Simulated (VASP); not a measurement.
The system is TaC.

```
Ta C
1.0
     0.00000    2.26660    2.26660
     2.26660    0.00000    2.26660
     2.26660    2.26660    0.00000
Ta C
1 1
Direct
  0.00000 0.00000 0.00000
  0.50000 0.50000 0.50000
```

Base run:

```yaml
Program: VASP 6.6.1
Functional: PBE
Potentials_or_basis: VASP PAW PBE potentials, release 64 (Ta_pv, C)
Cutoff: 600 eV
k_mesh: 10 × 10 × 10
Occupations: fermi-dirac, width 0.05 eV
Spin: no spin polarisation
```

Its results: band gap on the k mesh zero (an odd number of electrons rules out a gap without spin polarisation); pressure -11.1 GPa.

The run is repeated on the same cell with these changes: functional from PBE to LDA; potentials or basis from VASP PAW PBE potentials, release 64 (Ta_pv, C) to VASP PAW LDA potentials, release 64 (Ta_pv, C). What comes out?

Band gap on the k mesh zero (an odd number of electrons rules out a gap without spin polarisation); pressure -23.1 GPa.

Caveats: the cell stands under tension; spin-orbit coupling is left out, which moves the levels of the heavy elements.

Wall times with 2 atoms in the input: PBE single point, 28 s; LDA single point, 30 s. They ran on one MPI rank of Intel Xeon Platinum 8375C (Ice Lake). Launch command: `mpirun -np 1 vasp_std > vasp.out`. The times give a sense of scale, and aren't a controlled comparison. The hosts were shared with other jobs, which can slow a run.
